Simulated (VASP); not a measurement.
K3BaF5:

```xyz
9
Lattice="7.0841 0.0000 0.0000 -3.5420 6.1350 0.0000 0.0000 0.0000 4.3562" Properties=species:S:1:pos:R:3 pbc="T T T"
K     4.2014    0.0000    2.1781
K     1.4413    2.4964    2.1781
K    -2.1007    3.6385    2.1781
Ba    0.0000    0.0000    2.1781
F     1.6754    0.0000    0.0000
F    -0.8377    1.4509    0.0000
F     3.5420    2.0450    0.0000
F     0.0000    4.0900    0.0000
F     2.7043    4.6841    0.0000
```

The cell was generated, and may not be a known phase.

```yaml
Program: VASP 6.6.1
Task: relaxation of cell and atoms
Functional: PBE
Potentials_or_basis: VASP PAW PBE potentials, release 64 (K_sv, Ba_sv, F)
Cutoff: 600 eV
k_mesh: 3 × 3 × 4
Occupations: gaussian, width 0.1 eV
Spin: no spin polarisation
```

At the start: pressure -1.8 GPa; volume 21.04 Å³/atom.

**Question.** How do energy, volume and symmetry change on relaxing?

**Answer.** Over 17 steps the energy falls by 579.2 meV/atom and the volume is 21.68 Å³/atom (+3.1 %); space group P-62m (No. 189, to 0.1 Å) before and after.

The path:
| step | energy change (eV) | largest force (eV/Å) | pressure (GPa) | volume (Å³) |
| --- | --- | --- | --- | --- |
| 1 | 0.0000 | 1.8769 | -1.80 | 189.32 |
| 2 | -3.8371 | 1.0987 | 0.58 | 180.14 |
| 3 | -4.1069 | 0.9757 | 2.24 | 176.53 |
| 4 | -4.1118 | 0.9458 | 2.82 | 175.38 |
| 5 | -4.3750 | 0.8441 | 0.15 | 184.49 |
| 6 | -4.4391 | 0.7919 | -1.48 | 191.86 |
| 7 | -4.6218 | 0.6968 | -1.15 | 190.35 |
| 8 | -5.0131 | 0.4070 | 0.17 | 185.84 |
| 9 | -4.6903 | 0.9061 | 5.56 | 177.00 |
| 10 | -5.1053 | 0.2218 | 1.08 | 183.62 |
| 11 | -5.1207 | 0.0725 | 1.76 | 182.24 |
| 12 | -5.1682 | 0.4711 | -0.31 | 194.89 |
| 13 | -5.1848 | 0.3125 | 0.32 | 190.48 |
| 14 | -5.2101 | 0.1069 | -0.01 | 194.21 |
| 15 | -5.2123 | 0.0373 | -0.13 | 195.69 |
| 16 | -5.2126 | 0.0478 | 0.19 | 194.71 |
| 17 | -5.2131 | 0.0307 | 0.05 | 195.14 |

Final structure:
```xyz
9
Lattice="7.9844 0.0000 0.0000 -3.9922 6.9147 0.0000 0.0000 0.0000 3.5345" Properties=species:S:1:pos:R:3 pbc="T T T"
K     3.8968    0.0000    1.7673
K     2.0438    3.5399    1.7673
K     6.0360    3.3747    1.7673
Ba    0.0000    0.0000    1.7673
F     1.8524    0.0000    0.0000
F    -0.9262    1.6042    0.0000
F     3.9922    2.3049    0.0000
F     0.0000    4.6098    0.0000
F     3.0660    5.3105    0.0000
```

Caveat: a cell axis changed by over 15 % at a fixed basis, so the end point is rough.

The PBE cell relaxation behind this (9 atoms in its input) took 10 min on one MPI rank of Intel Xeon 6975P-C (Granite Rapids). The command was `mpirun -np 1 vasp_std > vasp.out`. The host was shared, so the time is rough.
